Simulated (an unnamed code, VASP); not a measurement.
Two plane-wave programs on Ag

File INCAR:

```
  PREC = Accurate
  ENCUT = 520
  EDIFF = 1E-6
  ISMEAR = 0
  SIGMA = 0.15
  LREAL = False
  LASPH = True
  NELM = 80
  ALGO = Fast
  ISIF = 2
  LWAVE = False
  LCHARG = True
  GGA = PS
  LELF = True
  LVHAR = True
  NBANDS = 18
```

Contents of KPOINTS:

```
regular mesh
0
Gamma
  24 24 14
```

File POSCAR:

```
Ag
1.0
    2.8670626684      0.0000000000      0.0000000000
   -1.4335313342      2.4829491051      0.0000000000
    0.0000000000      0.0000000000      4.5030863317
Ag
2
Direct
    0.3333333333      0.6666666667      0.2500000000
    0.6666666667      0.3333333333      0.7500000000
```

Input for the unnamed code:

```yaml
crystal:
  lattice:
    - [2.8670626684, 0.0, 0.0]
    - [-1.4335313342, 2.4829491051, 0.0]
    - [0.0, 0.0, 4.5030863317]
  atoms:
    - { symbol: Ag, position: [0.3333333333, 0.6666666667, 0.25] }
    - { symbol: Ag, position: [0.6666666667, 0.3333333333, 0.75] }
basis:
  ecutwfc: 420
kpoints:
  mp_grid: { grid: [24, 24, 14] }
hamiltonian:
  xc: pbesol
scf:
  occupations: { method: gaussian, width: 0.15 }
output:
  forces: true
  stress: true
  eigenvalues: true
```

Change from the starting cell: strain +0.000 along x and y, -0.040 along z, atoms carried along.

Alike in both runs: task single point; functional PBEsol; k mesh 24 × 24 × 14; occupations gaussian, width 0.15 eV; no spin polarisation.

|  | VASP | unnamed code |
| --- | --- | --- |
| version | VASP 6.6.1 | unnamed code |
| potentials or method | VASP PAW PBE potentials, release 64 (Ag) | scalar-relativistic, plane waves, PAW |
| plane-wave cutoff (eV) | 520 | 420 |
| valence electrons in the cell | 22 | 38 |

```csv
,VASP,unnamed code,unnamed code less VASP
gap on the k mesh at the Fermi level (eV),none,none,-
pressure (GPa),5.2,5.6,+0.37
"traceless stress, the component that is largest in VASP (GPa)",4.03,4.06,+0.034
```

VASP's potentials were made for PBE, not for PBEsol. A gap of «none» marks a metal or a gap that the smearing closes. With one functional, cell and mesh, what is left measures potentials, basis and numerics. VASP's potentials hold 22 valence electrons a cell and the unnamed code's 38, so a difference there can come from the potentials and not from the codes.

Run times:

|  | unnamed code | VASP |
| --- | --- | --- |
| wall time | 7.4 s | not given |
| run on | 2 threads | 1 core |
| processor | Arm Neoverse V1 | Intel Xeon 6975P-C (Granite Rapids) |
| launch command | `dft run input.yaml --threads 2 --pin off --max-ram 5120MiB --backend cpu --events-out ev --progress --plain --runs-dir out` | `mpirun -np 1 vasp_std > vasp.out` |

Each time is that of a single run on a host shared with other jobs, which can slow it. A run may also have computed things that aren't shown. The unnamed code was a development build. These times show the scale of the cost.
